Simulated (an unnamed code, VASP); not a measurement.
Al2O3: VASP beside the unnamed code

Contents of INCAR:

```
PREC = Accurate
ENCUT = 520
EDIFF = 1E-8
ISMEAR = -1
SIGMA = 0.02
LREAL = Auto
LASPH = True
NELM = 100
ALGO = Normal
ISIF = 2
LWAVE = False
LCHARG = False
GGA = PE
LEFG = True
NBANDS = 78
```

File KPOINTS:

```
regular mesh
0
Gamma
  5 5 3
```

The input POSCAR:

```
Al2O3
1.0
    5.5469954765      0.0000000000      0.0000000000
    2.7649812769      4.8205526241      0.0000000000
    1.4136868422      1.1937782997      9.0546812573
Al O
10 15
Direct
    0.6687212800      0.7463150500      0.1229048700
    0.0826428100      0.0117532800      0.0147231500
    0.0136150600      0.0382819400      0.3101604900
    0.9973478000      0.5199445100      0.3303247200
    0.1172590100      0.1272154200      0.6308585800
    0.0995121000      0.5721923900      0.8235491600
    0.7784834900      0.8233139400      0.5573463000
    0.4879825000      0.4798205600      0.4952718100
    0.5943829600      0.5686926300      0.8253001700
    0.5889256600      0.0883254600      0.8211430900
    0.3134426300      0.9003395100      0.1700106200
    0.1416510200      0.6728204800      0.4313012800
    0.8896602100      0.8543966600      0.1864839500
    0.8797460500      0.3936463500      0.2010898200
    0.1484984700      0.1738836400      0.4348952400
    0.9340386300      0.9282229100      0.6907443000
    0.9301736200      0.4734079000      0.6908998200
    0.6859772800      0.1495906700      0.4370718700
    0.6729745000      0.6636122500      0.4430130800
    0.7527949900      0.2145215200      0.9243561300
    0.4473526700      0.4400131300      0.6963682600
    0.4673747900      0.9336135700      0.6895241500
    0.7397935200      0.7277263000      0.9265507400
    0.2445322100      0.2189028000      0.9154060600
    0.2531167200      0.7094481600      0.9207023600
```

Input for the unnamed code:

```yaml
crystal:
  lattice:
    - [5.5469954765, 0.0, 0.0]
    - [2.7649812769, 4.8205526241, 0.0]
    - [1.4136868422, 1.1937782997, 9.0546812573]
  atoms:
    - { symbol: Al, position: [0.66872128, 0.74631505, 0.12290487] }
    - { symbol: Al, position: [0.08264281, 0.01175328, 0.01472315] }
    - { symbol: Al, position: [0.01361506, 0.03828194, 0.31016049] }
    - { symbol: Al, position: [0.9973478, 0.51994451, 0.33032472] }
    - { symbol: Al, position: [0.11725901, 0.12721542, 0.63085858] }
    - { symbol: Al, position: [0.0995121, 0.57219239, 0.82354916] }
    - { symbol: Al, position: [0.77848349, 0.82331394, 0.5573463] }
    - { symbol: Al, position: [0.4879825, 0.47982056, 0.49527181] }
    - { symbol: Al, position: [0.59438296, 0.56869263, 0.82530017] }
    - { symbol: Al, position: [0.58892566, 0.08832546, 0.82114309] }
    - { symbol: O, position: [0.31344263, 0.90033951, 0.17001062] }
    - { symbol: O, position: [0.14165102, 0.67282048, 0.43130128] }
    - { symbol: O, position: [0.88966021, 0.85439666, 0.18648395] }
    - { symbol: O, position: [0.87974605, 0.39364635, 0.20108982] }
    - { symbol: O, position: [0.14849847, 0.17388364, 0.43489524] }
    - { symbol: O, position: [0.93403863, 0.92822291, 0.6907443] }
    - { symbol: O, position: [0.93017362, 0.4734079, 0.69089982] }
    - { symbol: O, position: [0.68597728, 0.14959067, 0.43707187] }
    - { symbol: O, position: [0.6729745, 0.66361225, 0.44301308] }
    - { symbol: O, position: [0.75279499, 0.21452152, 0.92435613] }
    - { symbol: O, position: [0.44735267, 0.44001313, 0.69636826] }
    - { symbol: O, position: [0.46737479, 0.93361357, 0.68952415] }
    - { symbol: O, position: [0.73979352, 0.7277263, 0.92655074] }
    - { symbol: O, position: [0.24453221, 0.2189028, 0.91540606] }
    - { symbol: O, position: [0.25311672, 0.70944816, 0.92070236] }
kpoints:
  mp_grid: { grid: [5, 5, 3] }
scf:
  occupations: { method: fermi_dirac, width: 0.02 }
hamiltonian:
  xc: pbe
  pseudopotentials: { kind: paw }
output:
  forces: true
  stress: true
  populations: true
  efg:
    quadrupole_moments_barn: { Al: 0.1466, O: -0.02558 }
    contact_densities: true
```

Alike in both runs: task electric field gradients; functional PBE; k mesh 5 × 5 × 3; occupations fermi-dirac, width 0.02 eV; no spin polarisation.

|  | VASP | unnamed code |
| --- | --- | --- |
| version | VASP 6.6.1 | unnamed code |
| potentials or method | VASP PAW PBE potentials, release 64 (Al, O) | plane-wave PAW, scalar-relativistic |
| plane-wave cutoff (eV) | 520 | 420 |
| valence electrons in the cell | 120 | 120 |

|  | VASP | unnamed code | unnamed code less VASP |
| --- | --- | --- | --- |
| gap on the k mesh at the Fermi level (eV) | 4.33 | 4.35 | +0.014 |
| pressure (GPa) | 6.9 | 6.9 | +0.07 |
| traceless stress, the component that is largest in VASP (GPa) | -0.13 | -0.10 | +0.034 |
| rms of the force components (eV/Å) | 0.072 | 0.072 | 0.0000 |
| size of Vzz on the site where it differs most (V/Å²) | 52.8 | 54.7 | +1.87 |

Atom by atom the forces differ by 0.008 eV/Å (rms over components).

Cost of the runs:

|  | VASP | unnamed code |
| --- | --- | --- |
| wall time | not given | 136 s |
| run on | 1 core | 1 thread |
| processor | Intel Xeon Platinum 8559C (Emerald Rapids) | Arm Neoverse V2 |
| launch command | `mpirun -np 1 vasp_std > vasp.out` | `dft run input.yaml --threads 1 --pin off --max-ram 2560MiB --backend cpu --events-out ev --progress --plain --runs-dir out` |

Each time is that of a single run on a host shared with other jobs, which can slow it. A time includes anything else that the run computed. The unnamed code was a development build. These times show the scale of the cost.
